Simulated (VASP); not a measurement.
# TeWSe in VASP: single point with PBEsol+D3(BJ)

Aim: the single point of TeWSe with PBEsol+D3(BJ).

Program: VASP 6.6.1. These are calculated values, not measurements. Logs are shortened: lines on timing, memory, paths and dates and some standing lists are left out, and cuts for length are marked.

## (1) The cell of the first run

The cell holds a slab with vacuum, 3 atoms: a = 3.240 Å, b = 3.240 Å, c = 25.040 Å, α = 90.00°, β = 90.00°, γ = 120.00°.

## (2) Single point, PBEsol+D3(BJ)

INCAR reads:

```
SYSTEM = TeWSe
PREC = Accurate
ENCUT = 400
EDIFF = 1E-6
ISMEAR = 0
SIGMA = 0.04
LREAL = .False.
LASPH = .True.
NELM = 120
ALGO = Normal
ISIF = 2
LWAVE = .False.
LCHARG = .False.
LDIPOL = .True.
IDIPOL = 3
DIPOL = 0.5 0.5 0.624
GGA = PS
IVDW = 12
NBANDS = 20
GGA_COMPAT = .False.
NELMDL = -8
```

KPOINTS reads:

```
regular mesh
0
Gamma
  12 12 1
  0 0 0
```

POSCAR reads:

```
TeWSe
1.0
    3.2404359656      0.0000000000      0.0000000000
   -1.6202179828      2.8062998655      0.0000000000
    0.0000000000      0.0000000000     25.0400000000
Se W Te
1 1 1
Direct
    0.3333333333      0.6666666667      0.5536127756
    0.6666666667      0.3333333333      0.6202254715
    0.3333333333      0.6666666667      0.6970018744
```

Potentials or basis: VASP PAW PBE potentials, release 64 (Se, W_sv, Te).

On the command line:

```bash
$ cat potpaw_PBE.64/Se/POTCAR potpaw_PBE.64/W_sv/POTCAR potpaw_PBE.64/Te/POTCAR > POTCAR
$ mpirun -np 1 vasp_std > vasp.out
```

OUTCAR:

```text
SYSTEM = TeWSe
   PREC = Accurate
   ENCUT = 400
   EDIFF = 1E-6
   ISMEAR = 0
   LREAL = .False.
   LASPH = .True.
   NELM = 120
   ISIF = 2
   GGA = PS
   IVDW = 12
   NELMDL = -8
 IVDW          = 12

 ion  position               nearest neighbor table
   1  0.333  0.667  0.554-   2 2.51   2 2.51   2 2.51
   2  0.667  0.333  0.620-   1 2.51   1 2.51   1 2.51   3 2.68   3 2.68   3 2.68
   3  0.333  0.667  0.697-   2 2.68   2 2.68   2 2.68

  LATTYP: Found a hexagonal cell.
 ALAT       =     3.2404359656
 C/A-ratio  =     7.7273552898

  Lattice vectors:

 A1 = (   3.2404359656,   0.0000000000,   0.0000000000)
 A2 = (  -1.6202179828,   2.8062998655,   0.0000000000)
 A3 = (   0.0000000000,   0.0000000000,  25.0400000000)

Analysis of symmetry for initial positions (statically):
=====================================================================
 Subroutine PRICEL returns:
 Original cell was already a primitive cell.

 Routine SETGRP: Setting up the symmetry group for a
 hexagonal supercell.

 Subroutine GETGRP returns: Found  6 space group operations
 (whereof  6 operations were pure point group operations)
 out of a pool of 24 trial point group operations.

The static configuration has the point symmetry C_3v.

Analysis of symmetry for dynamics (positions and initial velocities):
=====================================================================
 Subroutine PRICEL returns:
 Original cell was already a primitive cell.

 Routine SETGRP: Setting up the symmetry group for a
 hexagonal supercell.

 Subroutine GETGRP returns: Found  6 space group operations
 (whereof  6 operations were pure point group operations)
 out of a pool of 24 trial point group operations.

The dynamic configuration has the point symmetry C_3v.

 Subroutine INISYM returns: Found  6 space group operations
 (whereof  6 operations are pure point group operations),
 and found     1 'primitive' translations

----------------------------------------------------------------------------------------

                                     Primitive cell

  volume of cell :     227.7046

  direct lattice vectors                    reciprocal lattice vectors
     3.240435966  0.000000000  0.000000000     0.308600451  0.178170553  0.000000000
    -1.620217983  2.806299866  0.000000000     0.000000000  0.356341107  0.000000000
     0.000000000  0.000000000 25.040000000     0.000000000  0.000000000  0.039936102

  length of vectors
     3.240435966  3.240435966 25.040000000     0.356341107  0.356341107  0.039936102

  position of ions in fractional coordinates (direct lattice)
     0.333333333  0.666666667  0.553612776
[... 82 lines left out ...]
   POTIM  = 0.5000    time-step for ionic-motion
   TEBEG  =    0.0;   TEEND  =   0.0 temperature during run
   PSTRESS=    0.0 pullay stress
   NELECT =      26.0000    total number of electrons
   NUPDOWN=      -1.0000    fix difference up-down
   EMIN   =  10.00;   EMAX   =-10.00  energy-range for DOS
   EFERMI =   0.00;   METHOD = LEGACY
   ISMEAR =     0;   SIGMA  =   0.04  broadening in eV -4-tet -1-fermi 0-gaus
   EFERMI_NEDOS =   21; number of points for ismear=-14 and -15
   IALGO  =     38    algorithm
   IMIX   =      4    mixing-type and parameters
     AMIX     =   0.40;   BMIX     =  1.00
     AMIX_MAG =   1.60;   BMIX_MAG =  1.00
  volume/ion in A,a.u.               =      75.90       512.21
  Fermi-wavevector in a.u.,A,eV,Ry     =   0.794222  1.500862  8.582403  0.630789
  Thomas-Fermi vector in A             =   1.900312
   LORBIT       =      0    0 simple, 1 ext, 2 COOP (PROOUT), +10 PAW based schemes
   GGA     = PS    functional components
   LHFCALC =     F    Hartree Fock is set to
   AEXX    =    0.0000 exact exchange contribution
   IVDW    =    12    specifies the selected vdW correction
   LEPSILON=     F    determine dielectric tensor
   LRPA    =     F    only Hartree local field effects (RPA)
 non-spin polarized calculation
 Gauss-broadening in eV      SIGMA  =   0.04
  energy-cutoff  :      400.00
  volume of cell :      227.70
 maximum number of plane-waves:      4168
 NGX is ok and might be reduce to    24
   NGX = 11   NGY = 11   NGZ = 81

 dipolmoment           0.000000      0.000000      0.000002 electrons x Angstroem

 number of electron      26.0000006 magnetization

 dipolmoment           0.000000      0.000000     -0.035684 electrons x Angstroem

 Free energy of the ion-electron system (eV)
  ---------------------------------------------------
  ext. energy  EPLUGINS =         0.00000000
  ---------------------------------------------------
  free energy    TOTEN  =       -21.88648733 eV

  energy without entropy =      -21.88648733  energy(sigma->0) =      -21.88648733

 E-fermi :  -1.0693     XC(G=0):  -3.4892

 val. band max:       -1.4266240823   @ k =   0.5000   0.0000   0.0000
 cond. band min:      -0.0242267443   @ k =   0.1667   0.1667   0.0000
 fundamental gap:      1.4023973380
 Fermi energy:        -1.0693284295

 k-point     1 :       0.0000    0.0000    0.0000
  band No.  band energies     occupation
      1     -75.0219      2.00000
      2     -39.3839      2.00000
      3     -39.1203      2.00000
      4     -39.1203      2.00000
      5     -15.9647      2.00000
      6     -14.6313      2.00000
[... 426 lines left out ...]
     19       4.8993      0.00000
     20       6.7614      0.00000

------------------------ aborting loop because EDIFF is reached ----------------------------------------

 vacuum level on the upper side and lower side of the slab       (xc-potential included)        -0.356         0.337

 Edisp (eV)   -1.04107

 E8    (eV) :    -0.7392

  FORCE on cell =-STRESS in cart. coord.  units (eV):
  Direction    XX          YY          ZZ          XY          YZ          ZX
  --------------------------------------------------------------------------------------
  -------------------------------------------------------------------------------------
  Total       2.98745     2.98745     0.30828     0.00000     0.00000     0.00000
  in kB      21.02035    21.02035     2.16911     0.00000     0.00000     0.00000
  external pressure =       14.74 kB  Pullay stress =        0.00 kB

 VOLUME and BASIS-vectors are now :
 -----------------------------------------------------------------------------
  energy-cutoff  :      400.00
  volume of cell :      227.70
      direct lattice vectors                 reciprocal lattice vectors
     3.240435966  0.000000000  0.000000000     0.308600451  0.178170553  0.000000000
    -1.620217983  2.806299866  0.000000000     0.000000000  0.356341107  0.000000000
     0.000000000  0.000000000 25.040000000     0.000000000  0.000000000  0.039936102

 POSITION                                       TOTAL-FORCE (eV/Angst)
 -----------------------------------------------------------------------------------
     -0.00000      1.87087     13.86246        -0.000000      0.000000     -0.092580
      1.62022      0.93543     15.53045         0.000000     -0.000000     -0.001737
     -0.00000      1.87087     17.45293        -0.000000      0.000000      0.094317
 -----------------------------------------------------------------------------------
    total drift:                               -0.000000      0.000000      0.000443

  FREE ENERGIE OF THE ION-ELECTRON SYSTEM (eV)
  ---------------------------------------------------
  free  energy   TOTEN  =       -22.9275622313 eV

  energy  without entropy=      -22.9275622313  energy(sigma->0) =      -22.92756223

 vacuum level on the upper side and lower side of the slab         3.121         3.831
```

OSZICAR:

```text
N       E                     dE             d eps       ncg     rms          rms(c)
DAV:   1     0.148352422825E+03    0.14835E+03   -0.11906E+04   928   0.824E+02
DAV:   2    -0.106410540647E+02   -0.15899E+03   -0.15594E+03  1024   0.205E+02
DAV:   3    -0.224922954612E+02   -0.11851E+02   -0.11779E+02  1020   0.553E+01
[... 19 lines left out ...]
DAV:  23    -0.218864772068E+02   -0.24035E-04   -0.15225E-06   808   0.646E-03    0.303E-03
DAV:  24    -0.218864834836E+02   -0.62768E-05   -0.11507E-07   716   0.151E-03    0.243E-03
DAV:  25    -0.218864857129E+02   -0.22293E-05   -0.41468E-08   704   0.825E-04    0.146E-03
DAV:  26    -0.218864870211E+02   -0.13082E-05   -0.39506E-08   644   0.901E-04    0.992E-05
DAV:  27    -0.218864873299E+02   -0.30885E-06   -0.54115E-09   584   0.307E-04
   1 F= -.22927562E+02 E0= -.22927562E+02  d E =-.161104E-37
```

Run time: 2.4 min. Hardware: 1 thread of Intel Xeon 8259CL, shared host; peak memory 0.31 GiB.

What came out:

```
Free energy                : -22.9276 eV
Largest force              : 0.094 eV/Å
Band gap on the k mesh     : 1.40 eV (least direct gap 1.69 eV)
Dispersion energy per atom : -0.347 eV
```

Forces in eV/Å, atoms in the order of the input:
```
Se   0.000  0.000 -0.093
W    0.000  0.000 -0.002
Te   0.000  0.000  0.094
```

Caveat: the PAW data sets were made with another functional, which shifts forces and pressure a little; spin-orbit coupling is left out, which moves the levels of the heavy elements.
